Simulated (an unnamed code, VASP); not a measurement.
**One calculation of ZnF2, two programs**

```
CELL_PARAMETERS angstrom
4.79999 0.00000 0.00000
0.00000 4.79999 0.00000
0.00000 0.00000 3.17561
ATOMIC_POSITIONS crystal
Zn 0.00000 0.00000 0.00000
Zn 0.50000 0.50000 0.50000
F 0.30438 0.30438 0.00000
F 0.19562 0.80438 0.50000
F 0.69562 0.69562 0.00000
F 0.80438 0.19562 0.50000
```

Alike in both runs: functional PBE; k mesh 6 × 6 × 10; occupations gaussian, width 0.05 eV; no spin polarisation.

The unnamed code relaxed the structure, and its values are those at the end. VASP's run is a single point on that final structure, the one shown.

|  | VASP | unnamed code |
| --- | --- | --- |
| version | VASP 6.6.1 | unnamed code |
| potentials or method | VASP PAW PBE potentials, release 64 (Zn, F) | scalar-relativistic, plane waves, PAW |
| plane-wave cutoff (eV) | 600 | 420 |
| valence electrons in the cell | 52 | 52 |

The unnamed code gave:

| Property | Result |
| --- | --- |
| gap on the k mesh at the Fermi level (eV) | 3.52 |
| least direct gap on the mesh (eV) | 3.53 |
| pressure (GPa) | 0.0 |
| rms of the force components (eV/Å) | 0.000 |

Problem. Which values does VASP return?

Solution. gap on the k mesh at the Fermi level (eV): 3.46; least direct gap on the mesh (eV): 3.46; pressure (GPa): 0.3; rms of the force components (eV/Å): 0.006.

How long it took:

- unnamed code: 14 s of wall time on 4 threads of an Arm Neoverse V2, started by `dft run input.yaml --threads 4 --pin off --max-ram 7168MiB --backend cpu --events-out ev --progress --plain --runs-dir out`.

Each run was timed once on a host shared with other jobs, which can slow it. The unnamed code's time covers its whole relaxation, of 9 steps. The unnamed code was a development build. These times show the scale of the cost.
